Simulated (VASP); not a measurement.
# MgO (I4/mmm) in VASP: single point with PBEsol

Aim: the single point of MgO with PBEsol.

Program: VASP 6.6.1. These are calculated values, not measurements. Logs are shortened: lines on timing, memory, paths and dates and some standing lists are left out, and cuts for length are marked.

### Step 1. The cell of the first run

The structure is tetragonal, space group I4/mmm (No. 139). The conventional cell has a = 2.980 Å, b = 2.980 Å, c = 4.320 Å, α = 90.00°, β = 90.00°, γ = 90.00°. Mg (site symmetry 4/mmm) has 6 O at 2.11 to 2.16 Å within 2.8 Å. Within 2.8 Å of O (site symmetry 4/mmm) lie 6 Mg at 2.11 to 2.16 Å.

### Step 2. Single point, PBEsol

The input, INCAR:

```
PREC = Accurate
ENCUT = 600
EDIFF = 1E-6
ISMEAR = 0
SIGMA = 0.05
LREAL = False
LASPH = True
NELM = 120
ALGO = Normal
ISIF = 2
LWAVE = False
LCHARG = False
GGA = PS
NBANDS = 11
GGA_COMPAT = False
```

The input, KPOINTS:

```
Automatic mesh
0
Gamma
  12 12 12
```

The input, POSCAR:

```
MgO
1.0
    0.0000000000      2.1071057205      2.1597833635
    2.1071057205      0.0000000000      2.1597833635
    2.1071057205      2.1071057205      0.0000000000
Mg O
1 1
Direct
    0.0000000000      0.0000000000      0.0000000000
    0.5000000000      0.5000000000      0.5000000000
```

Potentials or basis: VASP PAW PBE potentials, release 64 (Mg, O).

The run is started by

```console
$ cat potpaw_PBE.64/Mg/POTCAR potpaw_PBE.64/O/POTCAR > POTCAR
$ mpirun -np 1 vasp_std > vasp.out
```

OUTCAR:

```text
PREC = Accurate
   ENCUT = 600
   EDIFF = 1E-6
   ISMEAR = 0
   LREAL = False
   LASPH = True
   NELM = 120
   ISIF = 2
   GGA = PS

 ion  position               nearest neighbor table
   1  0.000  0.000  0.000-   2 2.11   2 2.11   2 2.11   2 2.11   2 2.16   2 2.16
   2  0.500  0.500  0.500-   1 2.11   1 2.11   1 2.11   1 2.11   1 2.16   1 2.16

  LATTYP: Found a body centered tetragonal cell.
 ALAT       =     2.9798974873
 C/A-ratio  =     1.4495689014

  Lattice vectors:

 A1 = (  -2.1071057205,   0.0000000000,   2.1597833635)
 A2 = (   2.1071057205,   0.0000000000,   2.1597833635)
 A3 = (   0.0000000000,   2.1071057205,  -2.1597833635)

Analysis of symmetry for initial positions (statically):
=====================================================================
 Subroutine PRICEL returns:
 Original cell was already a primitive cell.

 Routine SETGRP: Setting up the symmetry group for a
 body centered tetragonal supercell.

 Subroutine GETGRP returns: Found 16 space group operations
 (whereof 16 operations were pure point group operations)
 out of a pool of 16 trial point group operations.

The static configuration has the point symmetry D_4h.

Analysis of symmetry for dynamics (positions and initial velocities):
=====================================================================
 Subroutine PRICEL returns:
 Original cell was already a primitive cell.

 Routine SETGRP: Setting up the symmetry group for a
 body centered tetragonal supercell.

 Subroutine GETGRP returns: Found 16 space group operations
 (whereof 16 operations were pure point group operations)
 out of a pool of 16 trial point group operations.

The dynamic configuration has the point symmetry D_4h.

 Subroutine INISYM returns: Found 16 space group operations
 (whereof 16 operations are pure point group operations),
 and found     1 'primitive' translations

----------------------------------------------------------------------------------------

                                     Primitive cell

  volume of cell :      19.1784

  direct lattice vectors                    reciprocal lattice vectors
     0.000000000  2.107105720  2.159783363    -0.237292318  0.237292318  0.231504700
     2.107105720  0.000000000  2.159783363     0.237292318 -0.237292318  0.231504700
     2.107105720  2.107105720  0.000000000     0.237292318  0.237292318 -0.231504700

  length of vectors
     3.017376127  3.017376127  2.979897487     0.407688256  0.407688256  0.407688256

[... 83 lines left out ...]
   NSW    =      0    number of steps for IOM
   IBRION =     -1    ionic relax: 0-MD 1-quasi-New 2-CG
   NFREE  =      0    steps in history (QN), initial steepest desc. (CG)
   ISIF   =      2    stress and relaxation
   ISYM   =      2    0-nonsym 1-usesym 2-fastsym
   POTIM  = 0.5000    time-step for ionic-motion
   TEBEG  =    0.0;   TEEND  =   0.0 temperature during run
   PSTRESS=    0.0 pullay stress
   NELECT =       8.0000    total number of electrons
   NUPDOWN=      -1.0000    fix difference up-down
   EMIN   =  10.00;   EMAX   =-10.00  energy-range for DOS
   EFERMI =   0.00;   METHOD = LEGACY
   ISMEAR =     0;   SIGMA  =   0.05  broadening in eV -4-tet -1-fermi 0-gaus
   EFERMI_NEDOS =   21; number of points for ismear=-14 and -15
   IALGO  =     38    algorithm
   IMIX   =      4    mixing-type and parameters
     AMIX     =   0.40;   BMIX     =  1.00
     AMIX_MAG =   1.60;   BMIX_MAG =  1.00
  volume/ion in A,a.u.               =       9.59        64.71
  Fermi-wavevector in a.u.,A,eV,Ry     =   1.223209  2.311529 20.357573  1.496239
  Thomas-Fermi vector in A             =   2.358328
   LORBIT       =      0    0 simple, 1 ext, 2 COOP (PROOUT), +10 PAW based schemes
   GGA     = PS    functional components
   LHFCALC =     F    Hartree Fock is set to
   AEXX    =    0.0000 exact exchange contribution
   IVDW    =     0    specifies the selected vdW correction
   LEPSILON=     F    determine dielectric tensor
   LRPA    =     F    only Hartree local field effects (RPA)
 non-spin polarized calculation
 Gauss-broadening in eV      SIGMA  =   0.05
  energy-cutoff  :      600.00
  volume of cell :       19.18
 maximum number of plane-waves:       654
   NGX = 13   NGY = 13   NGZ = 11

 number of electron       8.0000003 magnetization

 Free energy of the ion-electron system (eV)
  ---------------------------------------------------
  ext. energy  EPLUGINS =         0.00000000
  ---------------------------------------------------
  free energy    TOTEN  =       -12.50466620 eV

  energy without entropy =      -12.50466620  energy(sigma->0) =      -12.50466620

 E-fermi :   3.1102     XC(G=0): -11.1829

 val. band max:        2.9048509169   @ k =   0.0000   0.0000   0.0000
 cond. band min:       7.2536528166   @ k =   0.0000   0.0000   0.0000
 fundamental gap:      4.3488018997
 Fermi energy:         3.1101511841

 k-point     1 :       0.0000    0.0000    0.0000
  band No.  band energies     occupation
      1     -14.2016      2.00000
      2       2.8524      2.00000
      3       2.8524      2.00000
      4       2.9049      2.00000
      5       7.2537      0.00000
      6      18.1939      0.00000
      7      18.4529      0.00000
      8      18.4529      0.00000
      9      22.1416      0.00000
     10      23.6014      0.00000
     11      24.3873      0.00000
[... 309 lines left out ...]
 k-point    24 :      -0.4167    0.1667    0.0000
  band No.  band energies     occupation
      1     -12.8707      2.00000
      2      -1.3066      2.00000
      3       1.2821      2.00000
      4       2.1416      2.00000
      5      11.6156      0.00000
      6      14.8228      0.00000
      7      16.5820      0.00000
      8      19.6349      0.00000
      9      23.1405      0.00000
     10      24.9159      0.00000
     11      26.3197      0.00000

 [... further k-points ...]
[... 5 lines left out ...]
  --------------------------------------------------------------------------------------
  -------------------------------------------------------------------------------------
  Total       -0.3452224     -0.3452224     -0.8408418      0.0000000     -0.0000000      0.0000000
  in kB      -28.8400975    -28.8400975    -70.2444559      0.0000000     -0.0000000      0.0000000
  external PRESSURE =     -42.6415503 kB  Pullay stress =       0.0000000 kB

 VOLUME and BASIS-vectors are now :
 -----------------------------------------------------------------------------
  energy-cutoff  :      600.00
  volume of cell :       19.18
      direct lattice vectors                 reciprocal lattice vectors
     0.000000000  2.107105720  2.159783363    -0.237292318  0.237292318  0.231504700
     2.107105720  0.000000000  2.159783363     0.237292318 -0.237292318  0.231504700
     2.107105720  2.107105720  0.000000000     0.237292318  0.237292318 -0.231504700

 POSITION                                       TOTAL-FORCE (eV/Angst)
 -----------------------------------------------------------------------------------
      0.00000      0.00000      0.00000         0.000000     -0.000000      0.000000
      2.10711      2.10711      2.15978        -0.000000      0.000000      0.000000
 -----------------------------------------------------------------------------------
    total drift:                               -0.000000     -0.000000      0.000000

  FREE ENERGIE OF THE ION-ELECTRON SYSTEM (eV)
  ---------------------------------------------------
  free  energy   TOTEN  =       -12.5046661978 eV

  energy  without entropy=      -12.5046661978  energy(sigma->0) =      -12.50466620
```

OSZICAR:

```text
N       E                     dE             d eps       ncg     rms          rms(c)
DAV:   1     0.172283140658E+02    0.17228E+02   -0.48282E+03  3994   0.721E+02
DAV:   2    -0.131402541900E+02   -0.30369E+02   -0.29512E+02  4160   0.144E+02
DAV:   3    -0.138855177291E+02   -0.74526E+00   -0.74457E+00  4325   0.200E+01
DAV:   4    -0.138874226290E+02   -0.19049E-02   -0.19049E-02  3970   0.114E+00
DAV:   5    -0.138874288586E+02   -0.62296E-05   -0.62296E-05  4243   0.645E-02    0.664E+00
DAV:   6    -0.125436194567E+02    0.13438E+01   -0.77956E+00  3712   0.151E+01    0.224E+00
DAV:   7    -0.125188294716E+02    0.24790E-01   -0.55351E-02  4000   0.215E+00    0.131E+00
DAV:   8    -0.125050911001E+02    0.13738E-01   -0.26153E-02  3790   0.182E+00    0.234E-01
DAV:   9    -0.125047682805E+02    0.32282E-03   -0.39177E-04  4192   0.141E-01    0.147E-01
DAV:  10    -0.125046641703E+02    0.10411E-03   -0.49058E-04  4009   0.169E-01    0.542E-03
DAV:  11    -0.125046655911E+02   -0.14208E-05   -0.44313E-06  4036   0.150E-02    0.325E-03
DAV:  12    -0.125046661978E+02   -0.60672E-06   -0.77472E-08  2129   0.299E-03
   1 F= -.12504666E+02 E0= -.12504666E+02  d E =-.778082E-12
```

stdout:

```text
POSCAR found type information on POSCAR MgO
 POSCAR found :  2 types and       2 ions
 scaLAPACK will be used
 -----------------------------------------------------------------------------
|                                                                             |
|                                                                             |
|     You enforced a specific xc type in the INCAR file but a different       |
|     I HOPE YOU KNOW WHAT YOU ARE DOING!                                     |
|                                                                             |
 -----------------------------------------------------------------------------

 LDA part: xc-table for (Slater+PW92), standard interpolation
 POSCAR, INCAR and KPOINTS ok, starting setup
 FFT: planning ... GRIDC
 FFT: planning ... GRID_SOFT
 FFT: planning ... GRID
 WAVECAR not read
 entering main loop
```

Run time: 23 s. Hardware: 1 thread of Intel Xeon Platinum 8259CL at 2.50GHz (Skylake/Cascade Lake), shared host; peak memory 0.17 GiB.

Results:

- Free energy: -12.5047 eV
- Pressure: -4.3 GPa
- Band gap on the k mesh: 4.35 eV

Levels at points of the mesh, in eV from the valence-band top:
```tsv
k point	band 1	band 2	band 3	band 4	band 5	band 6	band 7	band 8	band 9
(0.00, 0.00, 0.00)	-17.11	-0.05	-0.05	0.00	4.35	15.29	15.55	15.55	19.24
(0.50, 0.00, 0.00)	-15.86	-4.60	-0.70	-0.64	7.55	12.17	15.63	16.16	20.34
(0.50, 0.50, 0.00)	-15.65	-4.13	-1.30	-1.30	9.03	9.59	12.45	18.61	18.61
(0.50, 0.00, 0.50)	-15.58	-4.04	-1.48	-1.32	8.78	9.56	12.77	18.09	18.56
```

Caveat: the cell stands under tension; the PAW data sets were made with another functional, which shifts forces and pressure a little. A k mesh can miss the band edges.
